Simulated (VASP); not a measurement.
# Co2O (Pnnm) in VASP: density of states with PBE

Aim: the density of states of Co2O with PBE.

Everything below comes from runs of VASP 6.6.1. Logs are shortened: lines on timing, memory, paths and dates and some standing lists are left out, and cuts for length are marked.

## Step 1: The cell of the first run

It takes space group Pnnm (No. 58, orthorhombic). Conventional cell: a = 4.361 Å, b = 4.624 Å, c = 2.865 Å, α = 90.00°, β = 90.00°, γ = 90.00°. Co (site symmetry m) has 3 O at 1.89 to 1.95 Å within 2.5 Å. O (site symmetry 2/m) has 6 Co at 1.89 to 1.95 Å within 2.5 Å.

## Step 2: Density of states, PBE

File POSCAR:

```
Co2O
1.0
    2.8647310000      0.0000000000      0.0000000000
    0.0000000000      4.6237270000      0.0000000000
    0.0000000000      0.0000000000      4.3613990000
Co O
4 2
Direct
    0.0000000000      0.3250000000      0.2610000000
    0.5000000000      0.1750000000      0.7610000000
    0.0000000000      0.6750000000      0.7390000000
    0.5000000000      0.8250000000      0.2390000000
    0.0000000000      0.0000000000      0.0000000000
    0.5000000000      0.5000000000      0.5000000000
```

File INCAR.step1:

```
  PREC = Accurate
  ENCUT = 520
  EDIFF = 1E-7
  ISMEAR = -1
  SIGMA = 0.1
  LREAL = False
  LASPH = True
  NELM = 100
  ALGO = Normal
  ISIF = 2
  LWAVE = False
  LCHARG = True
  LMAXMIX = 4
  GGA = PE
  NBANDS = 33
```

File KPOINTS.step1:

```
Automatic mesh
0
Gamma
  11 7 7
```

File INCAR.step2:

```
  PREC = Accurate
  ENCUT = 520
  EDIFF = 1E-7
  ISMEAR = -5
  SIGMA = 0.1
  LREAL = False
  LASPH = True
  NELM = 100
  ALGO = Normal
  ISIF = 2
  LWAVE = False
  LCHARG = False
  LMAXMIX = 4
  GGA = PE
  LORBIT = 11
  NBANDS = 33
  NEDOS = 2001
  ICHARG = 11
```

File KPOINTS.step2:

```
Automatic mesh
0
Gamma
  17 11 11
```

Potentials or basis: VASP PAW PBE potentials, release 64 (Co, O).

On the command line:

```bash
$ cat potpaw_PBE.64/Co/POTCAR potpaw_PBE.64/O/POTCAR > POTCAR
$ cp INCAR.step1 INCAR
$ cp KPOINTS.step1 KPOINTS
$ mpirun -np 1 vasp_std > vasp.out
$ cp INCAR.step2 INCAR
$ cp KPOINTS.step2 KPOINTS
$ mpirun -np 1 vasp_std > vasp.out
```

OUTCAR:

```text
PREC = Accurate
   ENCUT = 520
   EDIFF = 1E-7
   ISMEAR = -5
   LREAL = False
   LASPH = True
   NELM = 100
   ISIF = 2
   GGA = PE
   LORBIT = 11
   ICHARG = 11

 ion  position               nearest neighbor table
   1  0.000  0.325  0.261-   5 1.89   6 1.95   6 1.95   3 2.64   2 2.70   2 2.70   2 2.70   2 2.70
                             4 2.72   4 2.72   4 2.72   4 2.72   3 2.79
   2  0.500  0.175  0.761-   6 1.89   5 1.95   5 1.95   4 2.64   1 2.70   1 2.70   1 2.70   1 2.70
                             3 2.72   3 2.72   3 2.72   3 2.72   4 2.79
   3  0.000  0.675  0.739-   5 1.89   6 1.95   6 1.95   1 2.64   4 2.70   4 2.70   4 2.70   4 2.70
                             2 2.72   2 2.72   2 2.72   2 2.72   1 2.79
   4  0.500  0.825  0.239-   6 1.89   5 1.95   5 1.95   2 2.64   3 2.70   3 2.70   3 2.70   3 2.70
                             1 2.72   1 2.72   1 2.72   1 2.72   2 2.79
   5  0.000  0.000  0.000-   1 1.89   3 1.89   2 1.95   4 1.95   2 1.95   4 1.95
   6  0.500  0.500  0.500-   2 1.89   4 1.89   3 1.95   1 1.95   1 1.95   3 1.95

  LATTYP: Found a simple orthorhombic cell.
 ALAT       =     2.8647310000
 B/A-ratio  =     1.5224462611
 C/A-ratio  =     1.6140178607

  Lattice vectors:

 A1 = (  -2.8647310000,   0.0000000000,   0.0000000000)
 A2 = (   0.0000000000,   0.0000000000,   4.3613990000)
 A3 = (   0.0000000000,   4.6237270000,   0.0000000000)

Analysis of symmetry for initial positions (statically):
=====================================================================
 Subroutine PRICEL returns:
 Original cell was already a primitive cell.

 Routine SETGRP: Setting up the symmetry group for a
 simple orthorhombic supercell.

 Subroutine GETGRP returns: Found  8 space group operations
 (whereof  4 operations were pure point group operations)
 out of a pool of  8 trial point group operations.

The static configuration has the point symmetry C_2h.
 The point group associated with its full space group is D_2h.

Analysis of symmetry for dynamics (positions and initial velocities):
=====================================================================
 Subroutine PRICEL returns:
 Original cell was already a primitive cell.

 Routine SETGRP: Setting up the symmetry group for a
 simple orthorhombic supercell.

 Subroutine GETGRP returns: Found  8 space group operations
 (whereof  4 operations were pure point group operations)
 out of a pool of  8 trial point group operations.

The dynamic configuration has the point symmetry C_2h.
 The point group associated with its full space group is D_2h.

 Subroutine INISYM returns: Found  8 space group operations
 (whereof  4 operations are pure point group operations),
 and found     1 'primitive' translations

----------------------------------------------------------------------------------------

                                     Primitive cell

  volume of cell :      57.7699

  direct lattice vectors                    reciprocal lattice vectors
     2.864731000  0.000000000  0.000000000     0.349072915  0.000000000  0.000000000
     0.000000000  4.623727000  0.000000000     0.000000000  0.216275745  0.000000000
     0.000000000  0.000000000  4.361399000     0.000000000  0.000000000  0.229284227

  length of vectors
     2.864731000  4.623727000  4.361399000     0.349072915  0.216275745  0.229284227

  position of ions in fractional coordinates (direct lattice)
     0.000000000  0.325000000  0.261000000
     0.500000000  0.175000000  0.761000000
     0.000000000  0.675000000  0.739000000
     0.500000000  0.825000000  0.239000000
     0.000000000  0.000000000  0.000000000
     0.500000000  0.500000000  0.500000000

  ion indices of the primitive-cell ions
   primitive index   ion index
                 1           1
                 2           2
                 3           3
                 4           4
                 5           5
                 6           6

----------------------------------------------------------------------------------------

 KPOINTS: Automatic mesh

Automatic generation of k-mesh.
 Grid dimensions read from file:
 generate k-points for:   17   11   11

 Generating k-lattice:

  Cartesian coordinates                     Fractional coordinates (reciprocal lattice)
     0.020533701  0.000000000  0.000000000     0.058823529  0.000000000  0.000000000
     0.000000000  0.019661431  0.000000000     0.000000000  0.090909091  0.000000000
     0.000000000  0.000000000  0.020844021     0.000000000  0.000000000  0.090909091

  Length of vectors
     0.020533701  0.019661431  0.020844021

  Shift w.r.t. Gamma in fractional coordinates (k-lattice)
     0.000000000  0.000000000  0.000000000

 TETIRR: Found   6115 inequivalent tetrahedra from    12342

 Subroutine IBZKPT returns following result:
 ===========================================

 Found    324 irreducible k-points:

 Following reciprocal coordinates:
            Coordinates               Weight
  0.000000  0.000000  0.000000      1.000000
  0.058824  0.000000  0.000000      2.000000
  0.117647  0.000000  0.000000      2.000000
  0.176471  0.000000  0.000000      2.000000
  0.235294  0.000000  0.000000      2.000000
  0.294118  0.000000  0.000000      2.000000
[... 16 lines left out ...]
  0.235294  0.181818  0.000000      4.000000
  0.294118  0.181818  0.000000      4.000000
 [... further k-points ...]
   k-points           NKPTS =    324   k-points in BZ     NKDIM =    324   number of bands    NBANDS=     33
   number of dos      NEDOS =   2001   number of ions     NIONS =      6
   total plane-waves  NPLWV =  27648
   dimension x,y,z NGX =    24 NGY =   36 NGZ =   32
   dimension x,y,z NGXF=    48 NGYF=   72 NGZF=   64
   ions per type =               4   2
   NGX,Y,Z   is equivalent  to a cutoff of  13.93, 12.94, 12.20 a.u.
   NGXF,Y,Z  is equivalent  to a cutoff of  27.86, 25.89, 24.40 a.u.
 SYSTEM =  unknown system
   PREC   = accura    normal or accurate (medium, high low for compatibility)
   ISTART =      0    job   : 0-new  1-cont  2-samecut
   ICHARG =     11    charge: 1-file 2-atom 10-const
   ISPIN  =      1    spin polarized calculation?
   LNONCOLLINEAR =      F non collinear calculations
   LSORBIT =      F    spin-orbit coupling
   LASPH  =      T    aspherical Exc in radial PAW
   ENCUT  =  520.0 eV  38.22 Ry    6.18 a.u.   5.33  8.60  8.11*2*pi/ulx,y,z
   NELM   =    100;   NELMIN=  2; NELMDL=  0     # of ELM steps
   EDIFF  = 0.1E-06   stopping-criterion for ELM
   LREAL  =      F    real-space projection
   EDIFFG = 0.1E-05   stopping-criterion for IOM
   NSW    =      0    number of steps for IOM
   IBRION =     -1    ionic relax: 0-MD 1-quasi-New 2-CG
   NFREE  =      0    steps in history (QN), initial steepest desc. (CG)
   ISIF   =      2    stress and relaxation
   ISYM   =      2    0-nonsym 1-usesym 2-fastsym
   POTIM  = 0.5000    time-step for ionic-motion
   TEBEG  =    0.0;   TEEND  =   0.0 temperature during run
   PSTRESS=    0.0 pullay stress
   NELECT =      48.0000    total number of electrons
   NUPDOWN=      -1.0000    fix difference up-down
   EMIN   =  10.00;   EMAX   =-10.00  energy-range for DOS
   EFERMI =   0.00;   METHOD = LEGACY
   ISMEAR =    -5;   SIGMA  =   0.10  broadening in eV -4-tet -1-fermi 0-gaus
   EFERMI_NEDOS =   21; number of points for ismear=-14 and -15
   IALGO  =     38    algorithm
   IMIX   =      4    mixing-type and parameters
     AMIX     =   0.40;   BMIX     =  1.00
     AMIX_MAG =   1.60;   BMIX_MAG =  1.00
  volume/ion in A,a.u.               =       9.63        64.98
  Fermi-wavevector in a.u.,A,eV,Ry     =   1.539057  2.908395 32.228060  2.368696
  Thomas-Fermi vector in A             =   2.645338
   LORBIT       =     11    0 simple, 1 ext, 2 COOP (PROOUT), +10 PAW based schemes
   GGA     = PE    functional components
   LHFCALC =     F    Hartree Fock is set to
   AEXX    =    0.0000 exact exchange contribution
   IVDW    =     0    specifies the selected vdW correction
   LEPSILON=     F    determine dielectric tensor
   LRPA    =     F    only Hartree local field effects (RPA)
 non-spin polarized calculation
 Fermi weights with tetrahedron method with Bloechl corrections
  energy-cutoff  :      520.00
  volume of cell :       57.77
 maximum number of plane-waves:      1577
 NGX is ok and might be reduce to    24

 number of electron      47.9999988 magnetization

 Free energy of the ion-electron system (eV)
  ---------------------------------------------------
  ext. energy  EPLUGINS =         0.00000000
  ---------------------------------------------------
  free energy    TOTEN  =       -37.57368992 eV

  energy without entropy =      -37.57368992  energy(sigma->0) =      -37.57368992

 E-fermi :   9.9394     XC(G=0): -13.0079

 val. band max:        9.9683766023   @ k =   0.2353   0.3636   0.1818
 cond. band min:       9.8979831503   @ k =   0.1176   0.0000   0.0000
 fundamental gap:     -0.0703934520
 Fermi energy:         9.9394239176

 k-point     1 :       0.0000    0.0000    0.0000
  band No.  band energies     occupation
      1     -12.6568      2.00000
      2     -11.9457      2.00000
      3       0.6725      2.00000
      4       0.7435      2.00000
      5       1.7626      2.00000
      6       1.9179      2.00000
[... 25 lines left out ...]
     32      17.7454      0.00000
     33      17.8622      0.00000

 k-point     2 :       0.0588    0.0000    0.0000
  band No.  band energies     occupation
      1     -12.6382      2.00000
      2     -11.9395      2.00000
      3       0.7050      2.00000
      4       0.7745      2.00000
      5       1.6831      2.00000
      6       1.9222      2.00000
[... 25 lines left out ...]
     32      17.8619      0.00000
     33      17.8737      0.00000
[... 754 lines left out ...]
     32      17.9549      0.00000
     33      17.9735      0.00000

 k-point    24 :       0.2941    0.1818    0.0000
  band No.  band energies     occupation
      1     -12.2350      2.00000
      2     -11.8788      2.00000
      3       0.5455      2.00000
      4       0.9660      2.00000
      5       1.4867      2.00000
      6       1.7589      2.00000
[... 25 lines left out ...]
     32      17.3401      0.00000
     33      17.8986      0.00000

 [... further k-points ...]
[... 5 lines left out ...]
  --------------------------------------------------------------------------------------
  -------------------------------------------------------------------------------------
  Total        1.8268467      4.2123612      2.1557709      0.0000000     -0.0000000      0.0000000
  in kB       50.6653266    116.8246078     59.7876288      0.0000000     -0.0000000      0.0000000
  external PRESSURE =      75.7591877 kB  Pullay stress =       0.0000000 kB

 VOLUME and BASIS-vectors are now :
 -----------------------------------------------------------------------------
  energy-cutoff  :      520.00
  volume of cell :       57.77
      direct lattice vectors                 reciprocal lattice vectors
     2.864731000  0.000000000  0.000000000     0.349072915  0.000000000  0.000000000
     0.000000000  4.623727000  0.000000000     0.000000000  0.216275745  0.000000000
     0.000000000  0.000000000  4.361399000     0.000000000  0.000000000  0.229284227

 POSITION                                       TOTAL-FORCE (eV/Angst)
 -----------------------------------------------------------------------------------
      0.00000      1.50271      1.13833         0.000000     -0.214090     -0.361981
      1.43237      0.80915      3.31902         0.000000      0.214090     -0.361981
      0.00000      3.12102      3.22307         0.000000      0.214090      0.361981
      1.43237      3.81457      1.04237        -0.000000     -0.214090      0.361981
      0.00000      0.00000      0.00000         0.000000     -0.000000      0.000000
      1.43237      2.31186      2.18070         0.000000     -0.000000      0.000000
 -----------------------------------------------------------------------------------
    total drift:                                0.000000      0.000000      0.000000

  FREE ENERGIE OF THE ION-ELECTRON SYSTEM (eV)
  ---------------------------------------------------
  free  energy   TOTEN  =       -37.5736899175 eV

  energy  without entropy=      -37.5736899175  energy(sigma->0) =      -37.57368992

 total charge

# of ion       s       p       d       tot
------------------------------------------
    1        0.347   0.464   7.472   8.283
    2        0.347   0.464   7.472   8.283
    3        0.347   0.464   7.472   8.283
    4        0.347   0.464   7.472   8.283
    5        1.557   3.440   0.000   4.997
    6        1.557   3.440   0.000   4.997
--------------------------------------------------
tot          4.501   8.738  29.887  43.126
```

Wall time 8.1 min (1 thread of Intel Xeon Platinum 8259CL at 2.50GHz (Skylake/Cascade Lake), shared host); peak memory 0.55 GiB.

What came out:

```yaml
Valence_electrons_inside_the_program's_atomic_spheres: Co 8.28; O 5.00
```

Caveat: the run has no spin polarisation; tetrahedron occupations give inexact forces and stress in metals. Spin polarisation is off, so any magnetic state and its effect on volume and gap are missing.
